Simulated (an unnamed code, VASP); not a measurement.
**One calculation of TlBr, two programs**

The input INCAR:

```
SYSTEM = TlBr
PREC = Accurate ; ENCUT = 500
EDIFF = 1E-6 ; ISMEAR = -1
SIGMA = 0.05 ; LREAL = .False.
LASPH = .True. ; NELM = 120
ALGO = Normal ; ISIF = 2
LWAVE = .False. ; LCHARG = .False.
NBANDS = 17 ; GGA_COMPAT = .False.
```

Contents of KPOINTS:

```
regular mesh
0
Gamma
  7 7 7
  0 0 0
```

POSCAR

```
TlBr
1.0
    4.0580590332      0.0000000000      0.0000000000
    0.0000000000      4.0580590332      0.0000000000
    0.0000000000      0.0000000000      4.0580590332
Tl Br
1 1
Direct
    0.0000000000      0.0000000000      0.0000000000
    0.5000000000      0.5000000000      0.5000000000
```

The input input.yaml:

```yaml
crystal:
  lattice:
    - [4.0580590332, 0.0, 0.0]
    - [0.0, 4.0580590332, 0.0]
    - [0.0, 0.0, 4.0580590332]
  atoms:
    - { symbol: Tl, position: [0.0, 0.0, 0.0] }
    - { symbol: Br, position: [0.5, 0.5, 0.5] }
hamiltonian:
  xc: lda
  pseudopotentials: { kind: paw }
kpoints:
  mp_grid: { grid: [7, 7, 7] }
scf:
  occupations: { method: fermi_dirac, width: 0.05 }
output:
  forces: true
  stress: true
  eigenvalues: true
  write_density: true
  write_potential: true
  elf: true
  volumetric_format: npy
```

Alike in both runs: task single point; functional LDA; k mesh 7 × 7 × 7; occupations fermi-dirac, width 0.05 eV; no spin polarisation.

```csv
,VASP,unnamed code
version,VASP 6.6.1,unnamed code
potentials or method,"VASP PAW LDA potentials, release 64 (Tl_d, Br)",unnamed-code PAW
plane-wave cutoff (eV),500,420
valence electrons in the cell,20,20
```

|  | VASP | unnamed code | unnamed code less VASP |
| --- | --- | --- | --- |
| gap on the k mesh at the Fermi level (eV) | 2.19 | 2.20 | +0.013 |
| least direct gap on the mesh (eV) | 2.19 | 2.20 | +0.013 |
| pressure (GPa) | -3.6 | -3.6 | 0.00 |

LDA's correlation is that of Perdew and Zunger in VASP and of Perdew and Wang (1992) in the unnamed code.

Spin-orbit coupling is off throughout. Noted on the unnamed code's run: odd divisions of the mesh miss points on the zone boundary, where band edges often lie, so the gap on the mesh can be too wide.

How long it took:

|  | VASP | unnamed code |
| --- | --- | --- |
| wall time | not given | 1.3 s |
| run on | 1 core | 1 thread |
| processor | Intel Xeon 8259CL | Intel Xeon at 2.3 GHz |
| launch command | `mpirun -np 1 vasp_std > vasp.out` | `dft run input.yaml --threads 1 --pin off --max-ram 3584MiB --backend cpu --events-out ev --progress --plain --runs-dir out` |

Each time is that of a single run on a host shared with other jobs, which can slow it. A time includes anything else that the run computed. The unnamed code was a development build. These times show the scale of the cost.
